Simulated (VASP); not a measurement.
A run of VASP 6.6.1 is set up as follows.

Contents of INCAR:

```
SYSTEM = Cd
PREC = Accurate ; ENCUT = 500
EDIFF = 1E-6 ; ISMEAR = -1
SIGMA = 0.05 ; LREAL = .FALSE.
LASPH = .TRUE. ; NELM = 120
ALGO = Normal ; ISIF = 2
LWAVE = .FALSE. ; LCHARG = .TRUE.
GGA = PS ; LELF = .TRUE.
LVHAR = .TRUE. ; NBANDS = 19
GGA_COMPAT = .FALSE.
```

KPOINTS

```
regular mesh
0
G
  8 8 4
  0 0 0
```

The input POSCAR:

```
Cd
1.0
    3.0434191074      0.0000000000      0.0000000000
   -1.5217095537      2.6356782613      0.0000000000
    0.0000000000      0.0000000000      5.0430812293
Cd
2
Direct
    0.3333333333      0.6666666667      0.2500000000
    0.6666666667      0.3333333333      0.7500000000
```

Potentials or basis: VASP PAW PBE potentials, release 64 (Cd).

Launch:

```bash
$ cat potpaw_PBE.64/Cd/POTCAR > POTCAR
$ mpirun -np 1 vasp_std > vasp.out
```

Estimate the pressure.

1.5 GPa.

Predict the band gap on the k mesh.

zero (bands 12 and 13 overlap by 3.02 eV).

Caveat: the PAW data sets were made with another functional, which shifts forces and pressure a little.

Run time: the PBEsol single point behind this (2 atoms in its input) needed 9 s of wall time on one MPI rank of Intel Xeon 8481C. The host was shared with other jobs.
